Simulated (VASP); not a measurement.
# LaSi3Rh: relaxation of cell and atoms with LDA

The system is LaSi3Rh.

```
CELL_PARAMETERS angstrom
-2.10719 2.10719 4.86754
2.10719 -2.10719 4.86754
2.10719 2.10719 -4.86754
ATOMIC_POSITIONS crystal
La 0.99967 0.99967 0.00000
Si 0.41247 0.41247 0.00000
Si 0.26187 0.76187 0.50000
Si 0.76187 0.26187 0.50000
Rh 0.65412 0.65412 0.00000
```

```
Program                : VASP 6.6.1
Task                   : relaxation of cell and atoms
Functional             : LDA
Potentials or basis    : VASP PAW LDA potentials, release 64 (La, Si, Rh_pv)
Cutoff                 : 600 eV
k mesh                 : 12 × 12 × 12
Occupations            : fermi-dirac, width 0.15 eV
Spin                   : no spin polarisation
Dipole correction      : no
Further INCAR settings : ALGO = Normal; EDIFF = 1e-07; IBRION = 2; EDIFFG = -0.001; NSW = 80; ISIF = 3
```

The relaxed volume is 17.31 Å³/atom. The relaxed cell is a = 5.706 Å, b = 5.706 Å, c = 5.706 Å, α = 136.60°, β = 136.60°, γ = 63.05°. The space group after relaxing (to 0.1 Å) is I4mm (No. 107) and the energy gained by relaxing is 0.1 meV/atom. The ionic steps are 14, the pressure after relaxing is 0.0 GPa and the band gap on the k mesh is zero (bands 19 and 20 overlap by 1.74 eV).

Step by step:
```tsv
step	energy change (eV)	largest force (eV/Å)	pressure (GPa)	volume (Å³)
1	0.0000	0.0421	0.23	86.45
2	-0.0001	0.0153	-0.29	86.76
3	-0.0002	0.0269	-0.05	86.62
4	-0.0002	0.0154	-0.03	86.60
5	-0.0003	0.0177	0.03	86.55
6	-0.0003	0.0171	0.01	86.57
7	-0.0003	0.0057	-0.02	86.58
8	-0.0003	0.0046	-0.01	86.58
9	-0.0003	0.0049	-0.02	86.58
10	-0.0003	0.0020	0.02	86.55
11	-0.0003	0.0030	0.00	86.57
12	-0.0003	0.0025	0.00	86.56
13	-0.0003	0.0013	0.01	86.57
14	-0.0003	0.0004	0.00	86.57
```

Final structure:
```cif
data_structure
_symmetry_space_group_name_H-M 'P 1'
_symmetry_Int_Tables_number 1
_cell_length_a 5.7056
_cell_length_b 5.7056
_cell_length_c 5.7056
_cell_angle_alpha 136.603
_cell_angle_beta 136.603
_cell_angle_gamma 63.050
_cell_volume 86.57
loop_
_atom_site_label
_atom_site_type_symbol
_atom_site_fract_x
_atom_site_fract_y
_atom_site_fract_z
_atom_site_occupancy
La1 La 0.00007 0.00007 0.00000 1
Si1 Si 0.41196 0.41196 0.00000 1
Si2 Si 0.26197 0.76197 0.50000 1
Si3 Si 0.76197 0.26197 0.50000 1
Rh1 Rh 0.65403 0.65403 0.00000 1
```

Levels at points of the mesh, in eV from the Fermi level:
| k point | band 17 | band 18 | band 19 | band 20 | band 21 | band 22 |
| --- | --- | --- | --- | --- | --- | --- |
| (0.00, 0.00, 0.00) | -1.79 | -1.79 | 0.27 | 0.27 | 1.28 | 1.48 |
| (0.50, 0.00, 0.00) | -2.17 | -1.36 | -0.50 | -0.02 | 1.52 | 1.84 |
| (0.50, 0.50, 0.00) | -2.67 | -2.11 | -1.88 | 1.93 | 2.05 | 2.23 |
| (0.50, 0.50, 0.50) | -2.28 | -0.21 | 0.75 | 0.75 | 1.46 | 1.55 |

Wall time 2.1 h on 1 thread of Intel Xeon 8259CL (shared host), peak memory 0.67 GiB.

Caveat: spin-orbit coupling is left out, which moves the levels of the heavy elements.
